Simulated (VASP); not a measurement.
# MgBrF in VASP: notebook

MgBrF is run at these levels: PBE, r2SCAN; tasks: single point.

Program: VASP 6.6.1. These are calculated values, not measurements. Logs are shortened: lines on timing, memory, paths and dates and some standing lists are left out, and cuts for length are marked.

## Step 1: The cell of the first run

The cell holds a slab with vacuum, 3 atoms: a = 3.484 Å, b = 3.484 Å, c = 28.988 Å, α = 90.00°, β = 90.00°, γ = 120.00°.

## Step 2: Single point, PBE

File INCAR:

```
SYSTEM = MgBrF
  PREC = Accurate
  ENCUT = 520
  EDIFF = 1E-6
  ISMEAR = 0
  SIGMA = 0.01
  LREAL = .False.
  LASPH = .True.
  NELM = 100
  ALGO = Normal
  ISIF = 2
  LWAVE = .False.
  LCHARG = .True.
  LDIPOL = .True.
  IDIPOL = 3
  DIPOL = 0.5 0.5 0.310
  GGA = PE
  LELF = .True.
  LVHAR = .True.
  LVACPOTAV = .True.
  NBANDS = 15
```

File KPOINTS:

```
regular mesh
0
Gamma
  12 12 1
  0 0 0
```

File POSCAR:

```
MgBrF
1.0
    3.4836060216      0.0000000000      0.0000000000
   -1.7418030108      3.0168913115      0.0000000000
    0.0000000000      0.0000000000     28.9875577360
Mg F Br
1 1 1
Direct
    0.0000000000      0.0000000000      0.3196952273
    0.3333333333      0.6666666667      0.3479927657
    0.6666666667      0.3333333333      0.2637461157
```

Potentials or basis: VASP PAW PBE potentials, release 64 (Mg, F, Br).

Started as:

```console
> cat potpaw_PBE.64/Mg/POTCAR potpaw_PBE.64/F/POTCAR potpaw_PBE.64/Br/POTCAR > POTCAR
> mpirun -np 1 vasp_std > vasp.out
```

OUTCAR:

```text
SYSTEM = MgBrF
   PREC = Accurate
   ENCUT = 520
   EDIFF = 1E-6
   ISMEAR = 0
   LREAL = .False.
   LASPH = .True.
   NELM = 100
   ISIF = 2
   GGA = PE

 ion  position               nearest neighbor table
   1  0.000  0.000  0.320-   2 2.17   2 2.17   2 2.17   3 2.58   3 2.58   3 2.58
   2  0.333  0.667  0.348-   1 2.17   1 2.17   1 2.17
   3  0.667  0.333  0.264-   1 2.58   1 2.58   1 2.58

  LATTYP: Found a hexagonal cell.
 ALAT       =     3.4836060216
 C/A-ratio  =     8.3211355005

  Lattice vectors:

 A1 = (   3.4836060216,   0.0000000000,   0.0000000000)
 A2 = (  -1.7418030108,   3.0168913115,   0.0000000000)
 A3 = (   0.0000000000,   0.0000000000,  28.9875577360)

Analysis of symmetry for initial positions (statically):
=====================================================================
 Subroutine PRICEL returns:
 Original cell was already a primitive cell.

 Routine SETGRP: Setting up the symmetry group for a
 hexagonal supercell.

 Subroutine GETGRP returns: Found  6 space group operations
 (whereof  6 operations were pure point group operations)
 out of a pool of 24 trial point group operations.

The static configuration has the point symmetry C_3v.

Analysis of symmetry for dynamics (positions and initial velocities):
=====================================================================
 Subroutine PRICEL returns:
 Original cell was already a primitive cell.

 Routine SETGRP: Setting up the symmetry group for a
 hexagonal supercell.

 Subroutine GETGRP returns: Found  6 space group operations
 (whereof  6 operations were pure point group operations)
 out of a pool of 24 trial point group operations.

The dynamic configuration has the point symmetry C_3v.

 Subroutine INISYM returns: Found  6 space group operations
 (whereof  6 operations are pure point group operations),
 and found     1 'primitive' translations

----------------------------------------------------------------------------------------

                                     Primitive cell

  volume of cell :     304.6494

  direct lattice vectors                    reciprocal lattice vectors
     3.483606022  0.000000000  0.000000000     0.287058868  0.165733515  0.000000000
    -1.741803011  3.016891311  0.000000000     0.000000000  0.331467029  0.000000000
     0.000000000  0.000000000 28.987557736     0.000000000  0.000000000  0.034497560

  length of vectors
     3.483606022  3.483606022 28.987557736     0.331467029  0.331467029  0.034497560

  position of ions in fractional coordinates (direct lattice)
     0.000000000  0.000000000  0.319695227
     0.333333333  0.666666667  0.347992766
     0.666666667  0.333333333  0.263746116

  ion indices of the primitive-cell ions
   primitive index   ion index
                 1           1
                 2           2
                 3           3

----------------------------------------------------------------------------------------

 KPOINTS: regular mesh

Automatic generation of k-mesh.
 Grid dimensions read from file:
 generate k-points for:   12   12    1

 Generating k-lattice:

  Cartesian coordinates                     Fractional coordinates (reciprocal lattice)
     0.023921572  0.013811126  0.000000000     0.083333333  0.000000000  0.000000000
     0.000000000  0.027622252  0.000000000     0.000000000  0.083333333  0.000000000
     0.000000000  0.000000000  0.034497560     0.000000000  0.000000000  1.000000000

  Length of vectors
     0.027622252  0.027622252  0.034497560

  Shift w.r.t. Gamma in fractional coordinates (k-lattice)
     0.000000000  0.000000000  0.000000000

 Subroutine IBZKPT returns following result:
 ===========================================

 Found     19 irreducible k-points:

 Following reciprocal coordinates:
            Coordinates               Weight
  0.000000  0.000000  0.000000      1.000000
  0.083333 -0.000000  0.000000      6.000000
  0.166667 -0.000000  0.000000      6.000000
  0.250000 -0.000000  0.000000      6.000000
  0.333333  0.000000  0.000000      6.000000
  0.416667 -0.000000  0.000000      6.000000
[... 11 lines left out ...]
  0.333333  0.250000  0.000000     12.000000
  0.333333  0.333333  0.000000      2.000000
   k-points           NKPTS =     19   k-points in BZ     NKDIM =     19   number of bands    NBANDS=     15
   number of dos      NEDOS =    301   number of ions     NIONS =      3
   total plane-waves  NPLWV = 169344
   dimension x,y,z NGX =    28 NGY =   28 NGZ =  216
   dimension x,y,z NGXF=    56 NGYF=   56 NGZF=  432
   ions per type =               1   1   1
   NGX,Y,Z   is equivalent  to a cutoff of  13.36, 13.36, 12.39 a.u.
   NGXF,Y,Z  is equivalent  to a cutoff of  26.72, 26.72, 24.78 a.u.
 SYSTEM =  MgBrF
   PREC   = accura    normal or accurate (medium, high low for compatibility)
   ISTART =      0    job   : 0-new  1-cont  2-samecut
   ICHARG =      2    charge: 1-file 2-atom 10-const
   ISPIN  =      1    spin polarized calculation?
   LNONCOLLINEAR =      F non collinear calculations
   LSORBIT =      F    spin-orbit coupling
   LASPH  =      T    aspherical Exc in radial PAW
   ENCUT  =  520.0 eV  38.22 Ry    6.18 a.u.   6.48  6.48 53.90*2*pi/ulx,y,z
   NELM   =    100;   NELMIN=  2; NELMDL= -5     # of ELM steps
   EDIFF  = 0.1E-05   stopping-criterion for ELM
   LREAL  =      F    real-space projection
   EDIFFG = 0.1E-04   stopping-criterion for IOM
   NSW    =      0    number of steps for IOM
   IBRION =     -1    ionic relax: 0-MD 1-quasi-New 2-CG
   NFREE  =      0    steps in history (QN), initial steepest desc. (CG)
   ISIF   =      2    stress and relaxation
   ISYM   =      2    0-nonsym 1-usesym 2-fastsym
   POTIM  = 0.5000    time-step for ionic-motion
   TEBEG  =    0.0;   TEEND  =   0.0 temperature during run
   PSTRESS=    0.0 pullay stress
   NELECT =      16.0000    total number of electrons
   NUPDOWN=      -1.0000    fix difference up-down
   EMIN   =  10.00;   EMAX   =-10.00  energy-range for DOS
   EFERMI =   0.00;   METHOD = LEGACY
   ISMEAR =     0;   SIGMA  =   0.01  broadening in eV -4-tet -1-fermi 0-gaus
   EFERMI_NEDOS =   21; number of points for ismear=-14 and -15
   IALGO  =     38    algorithm
   IMIX   =      4    mixing-type and parameters
     AMIX     =   0.40;   BMIX     =  1.00
     AMIX_MAG =   1.60;   BMIX_MAG =  1.00
  volume/ion in A,a.u.               =     101.55       685.29
  Fermi-wavevector in a.u.,A,eV,Ry     =   0.613077  1.158547  5.113925  0.375863
  Thomas-Fermi vector in A             =   1.669595
   LORBIT       =      0    0 simple, 1 ext, 2 COOP (PROOUT), +10 PAW based schemes
   GGA     = PE    functional components
   LHFCALC =     F    Hartree Fock is set to
   AEXX    =    0.0000 exact exchange contribution
   IVDW    =     0    specifies the selected vdW correction
   LEPSILON=     F    determine dielectric tensor
   LRPA    =     F    only Hartree local field effects (RPA)
 non-spin polarized calculation
 Gauss-broadening in eV      SIGMA  =   0.01
  energy-cutoff  :      520.00
  volume of cell :      304.65
 maximum number of plane-waves:      8291
 NGX is ok and might be reduce to    28
   NGX = 13   NGY = 13   NGZ =107

 dipolmoment           0.000000      0.000000      0.000013 electrons x Angstroem

 number of electron      15.9999999 magnetization

 dipolmoment           0.000000      0.000000     -0.086091 electrons x Angstroem

 Free energy of the ion-electron system (eV)
  ---------------------------------------------------
  ext. energy  EPLUGINS =         0.00000000
  ---------------------------------------------------
  free energy    TOTEN  =       -11.81901397 eV

  energy without entropy =      -11.81901397  energy(sigma->0) =      -11.81901397

 E-fermi :  -4.3992     XC(G=0):  -1.9321

 val. band max:       -4.4561293503   @ k =   0.0000   0.0000   0.0000
 cond. band min:      -1.5736871988   @ k =   0.0000   0.0000   0.0000
 fundamental gap:      2.8824421515
 Fermi energy:        -4.3992295714

 k-point     1 :       0.0000    0.0000    0.0000
  band No.  band energies     occupation
      1     -27.6219      2.00000
      2     -18.8374      2.00000
      3      -9.3513      2.00000
      4      -9.0797      2.00000
      5      -9.0797      2.00000
      6      -7.0329      2.00000
      7      -4.4561      2.00000
      8      -4.4561      2.00000
      9      -1.5737      0.00000
     10       0.6019      0.00000
     11       0.9684      0.00000
     12       1.5360      0.00000
     13       1.8965      0.00000
     14       2.3729      0.00000
     15       2.5903      0.00000

 k-point     2 :       0.0833   -0.0000    0.0000
  band No.  band energies     occupation
      1     -27.6155      2.00000
      2     -18.7908      2.00000
      3      -9.3604      2.00000
      4      -9.1381      2.00000
      5      -9.0930      2.00000
      6      -6.9689      2.00000
      7      -4.8410      2.00000
      8      -4.5283      2.00000
      9      -1.4097      0.00000
     10       0.7227      0.00000
     11       1.0914      0.00000
     12       1.6726      0.00000
     13       2.0080      0.00000
     14       2.5859      0.00000
     15       2.7618      0.00000
[... 275 lines left out ...]
      3      -9.9941      2.00000
      4      -9.6591      2.00000
      5      -9.0970      2.00000
      6      -7.6188      2.00000
      7      -6.6652      2.00000
      8      -6.1552      2.00000
      9       1.8598      0.00000
     10       2.9208      0.00000
     11       3.6715      0.00000
     12       3.8800      0.00000
     13       4.8325      0.00000
     14       5.1285      0.00000
     15       5.4516      0.00000

 k-point    19 :       0.3333    0.3333    0.0000
  band No.  band energies     occupation
      1     -27.5156      2.00000
      2     -17.9149      2.00000
      3      -9.8973      2.00000
      4      -9.8002      2.00000
      5      -9.0732      2.00000
      6      -7.5208      2.00000
      7      -6.9763      2.00000
      8      -6.1271      2.00000
      9       2.1220      0.00000
     10       3.1863      0.00000
     11       3.3490      0.00000
     12       3.8716      0.00000
     13       5.4644      0.00000
     14       5.5982      0.00000
     15       6.0912      0.00000

------------------------ aborting loop because EDIFF is reached ----------------------------------------

  FORCE on cell =-STRESS in cart. coord.  units (eV):
  Direction    XX          YY          ZZ          XY          YZ          ZX
  --------------------------------------------------------------------------------------
  -------------------------------------------------------------------------------------
  Total        0.4648034      0.4648034      0.3587961      0.0000000      0.0000000     -0.0000000
  in kB        2.4444412      2.4444412      1.8869394      0.0000000      0.0000000     -0.0000000
  external PRESSURE =       2.2586072 kB  Pullay stress =       0.0000000 kB

 VOLUME and BASIS-vectors are now :
 -----------------------------------------------------------------------------
  energy-cutoff  :      520.00
  volume of cell :      304.65
      direct lattice vectors                 reciprocal lattice vectors
     3.483606022  0.000000000  0.000000000     0.287058868  0.165733515  0.000000000
    -1.741803011  3.016891311  0.000000000     0.000000000  0.331467029  0.000000000
     0.000000000  0.000000000 28.987557736     0.000000000  0.000000000  0.034497560

 POSITION                                       TOTAL-FORCE (eV/Angst)
 -----------------------------------------------------------------------------------
      0.00000      0.00000      9.26718        -0.000000      0.000000      0.054824
     -0.00000      2.01126     10.08746         0.000000     -0.000000      0.128094
      1.74180      1.00563      7.64536        -0.000000      0.000000     -0.182918
 -----------------------------------------------------------------------------------
    total drift:                                0.000000     -0.000000      0.001365

  FREE ENERGIE OF THE ION-ELECTRON SYSTEM (eV)
  ---------------------------------------------------
  free  energy   TOTEN  =       -11.8190139701 eV

  energy  without entropy=      -11.8190139701  energy(sigma->0) =      -11.81901397

 vacuum level on the upper side and lower side of the slab         0.610         2.093
```

Run time: 2.8 min. Hardware: 1 thread of Intel Xeon Platinum 8259CL at 2.50GHz (Skylake/Cascade Lake), shared host; peak memory 0.48 GiB.

What came out:

| Quantity | Value |
| --- | --- |
| Free energy | -11.8190 eV |
| Largest force | 0.183 eV/Å |
| Band gap on the k mesh | 2.88 eV, direct |

Forces on the atoms (eV/Å):
```
Mg   0.000  0.000  0.055
F    0.000  0.000  0.128
Br   0.000  0.000 -0.183
```

Levels at points of the mesh, in eV from the valence-band top:
```csv
k point,band 5,band 6,band 7,band 8,band 9,band 10,band 11,band 12
"(0.00, 0.00, 0.00)",-4.62,-2.58,0.00,0.00,2.88,5.06,5.42,5.99
"(0.50, 0.00, 0.00)",-4.81,-3.45,-1.78,-0.91,5.61,6.73,7.15,7.81
```

## Step 3: Single point, r2SCAN

POSCAR is that of step 2.

File INCAR.step1:

```
SYSTEM = MgBrF
PREC = Accurate
ENCUT = 520
ISMEAR = 0
SIGMA = 0.01
LREAL = .False.
LASPH = .True.
NELM = 60
LDIPOL = .True.
IDIPOL = 3
DIPOL = 0.5 0.5 0.310
NBANDS = 15
GGA = PE
ALGO = Normal
EDIFF = 1E-4
LWAVE = .True.
LCHARG = .False.
```

File INCAR.step2:

```
SYSTEM = MgBrF
PREC = Accurate
ENCUT = 520
EDIFF = 1E-7
ISMEAR = 0
SIGMA = 0.01
LREAL = .False.
LASPH = .True.
NELM = 60
ALGO = Normal
ISIF = 2
LWAVE = .False.
LCHARG = .False.
LDIPOL = .True.
IDIPOL = 3
DIPOL = 0.5 0.5 0.310
METAGGA = R2SCAN
LMIXTAU = .True.
NBANDS = 15
ISTART = 1
```

File KPOINTS:

```
Automatic mesh
0
Gamma
  12 12 1
  0 0 0
```

Potentials or basis: VASP PAW PBE potentials, release 64 (Mg, F, Br).

Started as:

```console
> cat potpaw_PBE.64/Mg/POTCAR potpaw_PBE.64/F/POTCAR potpaw_PBE.64/Br/POTCAR > POTCAR
> cp INCAR.step1 INCAR
> mpirun -np 1 vasp_std > vasp.out
> cp INCAR.step2 INCAR
> mpirun -np 1 vasp_std > vasp.out
```

Run time: 16 min. Hardware: 1 thread of Intel Xeon Platinum 8259CL at 2.50GHz (Skylake/Cascade Lake), shared host; peak memory 0.51 GiB.

It converged, with:

* Free energy: -27.9851 eV
* Largest force: 0.046 eV/Å
* Band gap on the k mesh: 3.51 eV, direct

Forces on the atoms (eV/Å):
```
Mg   0.000  0.000 -0.013
F    0.000  0.000 -0.033
Br   0.000  0.000  0.046
```

Levels at points of the mesh, in eV from the valence-band top:
| k point | band 5 | band 6 | band 7 | band 8 | band 9 | band 10 | band 11 | band 12 |
| --- | --- | --- | --- | --- | --- | --- | --- | --- |
| (0.00, 0.00, 0.00) | -4.93 | -2.65 | 0.00 | 0.00 | 3.51 | 5.39 | 5.85 | 6.55 |
| (0.50, 0.00, 0.00) | -5.03 | -3.57 | -1.84 | -0.93 | 6.36 | 7.48 | 7.80 | 8.52 |

Caveat: the PAW data sets were made with another functional, which shifts forces and pressure a little.
